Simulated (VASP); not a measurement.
Write the native input for VASP 6.6.1 that does the following.

| Property | Result |
| --- | --- |
| Task | single point |
| Functional | PBE |
| Potentials or basis | VASP PAW PBE potentials, release 64 (Cr_pv, Ge_d, Mo_sv) |
| Cutoff | 520 eV |
| k mesh | 6 × 6 × 6 |
| Occupations | gaussian, width 0.2 eV |
| Spin | no spin polarisation |
| Dipole correction | no |
| Further INCAR settings | ALGO = Fast; EDIFF = 1e-06; NBANDS = 72 |

The structure of CrGe6Mo2 lies in POSCAR:

```
CrGe6Mo2
1.0
    0.0000000000     -3.3076196000      0.0000000000
    3.3076196000      0.0000000000      0.0000000000
   -1.6538098000      1.6538098000     12.3064795000
Cr Ge Mo
1 6 2
Direct
    0.0000000000      0.0000000000      0.0000000000
    0.2200420000      0.2200420000      0.4400840000
    0.8895980000      0.8895980000      0.7791960000
    0.5518370000      0.5518370000      0.1036740000
    0.1104020000      0.1104020000      0.2208040000
    0.7799580000      0.7799580000      0.5599160000
    0.4481630000      0.4481630000      0.8963260000
    0.6655740000      0.6655740000      0.3311480000
    0.3344260000      0.3344260000      0.6688520000
```

The input as run:

INCAR

```
PREC = Accurate
ENCUT = 520
EDIFF = 1E-6
ISMEAR = 0
SIGMA = 0.2
LREAL = False
LASPH = True
NELM = 100
ALGO = Fast
ISIF = 2
LWAVE = False
LCHARG = True
GGA = PE
LELF = True
LVHAR = True
NBANDS = 72
```

KPOINTS

```
Automatic mesh
0
Gamma
  6 6 6
```

Potentials or basis: VASP PAW PBE potentials, release 64 (Cr_pv, Ge_d, Mo_sv).

The run is started by

```sh
$ cat potpaw_PBE.64/Cr_pv/POTCAR potpaw_PBE.64/Ge_d/POTCAR potpaw_PBE.64/Mo_sv/POTCAR > POTCAR
$ mpirun -np 1 vasp_std > vasp.out
```

Results of the run:

```
Pressure               : 0.3 GPa
Largest force          : 0.021 eV/Å
Band gap on the k mesh : zero (bands 62 and 63 overlap by 0.57 eV)
```

Caveat: the run has no spin polarisation.

It took 14 min on 1 thread of Oxide Virtual Turin-like Processor, on a shared host, peak memory 0.38 GiB.
